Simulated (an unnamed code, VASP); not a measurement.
## Two plane-wave programs on Lu

```xyz
2
Lattice="3.3824 0.0000 0.0000 -1.6912 2.9292 0.0000 0.0000 0.0000 5.2524" Properties=species:S:1:pos:R:3 pbc="T T T"
Lu    0.0000    1.9528    1.3131
Lu    1.6912    0.9764    3.9393
```

Alike in both runs: task single point; functional LDA; k mesh 5 × 5 × 3; occupations fermi-dirac, width 0.1 eV; no spin polarisation.

|  | VASP | unnamed code |
| --- | --- | --- |
| version | VASP 6.6.1 | unnamed code |
| potentials or method | VASP PAW PBE potentials, release 64 (Lu) | plane waves (420 eV) with PAW, scalar-relativistic |
| plane-wave cutoff (eV) | 520 | 420 |
| valence electrons in the cell | 50 | 50 |

The unnamed code gave:

```
pressure (GPa)                                                : 0.1
traceless stress, the component that is largest in VASP (GPa) : -0.74
```

Task: Which values does VASP return?

Result: Pressure (GPa): 0.4; traceless stress, the component that is largest in VASP (GPa): -0.70.

VASP's potentials were made for PBE, not for LDA, and the unnamed code warns of the same on its side. LDA's correlation is that of Perdew and Zunger in VASP and of Perdew and Wang (1992) in the unnamed code.

The k mesh is coarse, so the values compare programs but aren't converged. Neither program's run includes spin-orbit coupling.

How long it took:

- unnamed code: 0.5 s of wall time on 2 threads of an AMD EPYC 9R45 (Zen 5), started by `dft run input.yaml --threads 2 --pin off --max-ram 5120MiB --backend cpu --events-out ev --progress --plain --runs-dir out`.

Each run was timed once on a shared host, so it is rough. A time includes anything else that the run computed. The unnamed code was a development build. These times show the scale of the cost.
